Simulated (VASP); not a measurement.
GaN: single point with r2SCAN

GaN, a slab with vacuum:

```
CELL_PARAMETERS angstrom
2.94300 0.00000 0.00000
-1.47150 2.54871 0.00000
0.00000 0.00000 28.00000
ATOMIC_POSITIONS crystal
Ga 0.33333 0.66667 0.50511
N 0.66667 0.33333 0.49489
```

```yaml
Program: VASP 6.6.1
Task: single point
Functional: r2SCAN
Potentials_or_basis: VASP PAW PBE potentials, release 64 (Ga_d, N)
Cutoff: 580 eV
k_mesh: 9 × 9 × 1
Occupations: gaussian, width 0.02 eV
Spin: no spin polarisation
```

The largest force is 0.296 eV/Å and the band gap on the k mesh is 2.30 eV.

Forces on the atoms (eV/Å):
```
Ga   0.000  0.000 -0.296
N    0.000  0.000  0.296
```

Levels at points of the mesh, in eV from the valence-band top:
| k point | band 6 | band 7 | band 8 | band 9 | band 10 | band 11 | band 12 | band 13 |
| --- | --- | --- | --- | --- | --- | --- | --- | --- |
| (0.00, 0.00, 0.00) | -13.06 | -4.30 | 0.00 | 0.00 | 2.30 | 4.03 | 4.54 | 5.29 |

Run time: 8.5 min on 1 thread of Intel Xeon 8481C, on a shared host, peak memory 0.4 GiB.

Caveat: the PAW data sets were made with another functional, which shifts forces and pressure a little.
